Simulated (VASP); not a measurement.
Wanted: the native input for a VASP 6.6.1 run.

```yaml
Task: single point
Functional: LDA
Potentials_or_basis: VASP PAW LDA potentials, release 64 (K_sv, Pb_d, O)
Cutoff: 600 eV
k_mesh: 5 × 5 × 5
Occupations: methfessel-paxton, width 0.05 eV
Spin: no spin polarisation
Dipole_correction: no
Further_INCAR_settings: ALGO = Normal; EDIFF = 1e-06; NBANDS = 28
```

The structure of KPbO3 lies in POSCAR:

```
KPbO3
1.0
    4.3607840000      0.0000000000      0.0000000000
    0.0000000000      4.3607840000      0.0000000000
    0.0000000000      0.0000000000      4.3607840000
K Pb O
1 1 3
Direct
    0.0000000000      0.0000000000      0.0000000000
    0.5000000000      0.5000000000      0.5000000000
    0.5000000000      0.5000000000      0.0000000000
    0.5000000000      0.0000000000      0.5000000000
    0.0000000000      0.5000000000      0.5000000000
```

These files were run (other wordings do the same):

INCAR

```
ALGO = Normal
EDIFF = 1E-6
ENCUT = 600
GGA = CA
GGA_COMPAT = False
ISIF = 2
ISMEAR = 1
LASPH = True
LCHARG = False
LREAL = False
LWAVE = False
NBANDS = 28
NELM = 120
PREC = Accurate
SIGMA = 0.05
```

KPOINTS

```
k-points
0
Gamma
  5 5 5
```

Potentials or basis: VASP PAW LDA potentials, release 64 (K_sv, Pb_d, O).

Command:

```bash
$ cat potpaw_LDA.64/K_sv/POTCAR potpaw_LDA.64/Pb_d/POTCAR potpaw_LDA.64/O/POTCAR > POTCAR
$ mpirun -np 1 vasp_std > vasp.out
```

Results of the run:

| Property | Result |
| --- | --- |
| Pressure | -7.6 GPa |
| Band gap on the k mesh | zero (an odd number of electrons rules out a gap without spin polarisation) |

Caveat: the cell stands under tension; spin-orbit coupling is left out, which moves the levels of the heavy elements; an odd number of electrons without spin polarisation forces a metal; a magnetic or distorted state may lie lower.

It took 15 s on 1 thread of Intel Xeon 8481C, with other jobs on the host, peak memory 0.18 GiB.
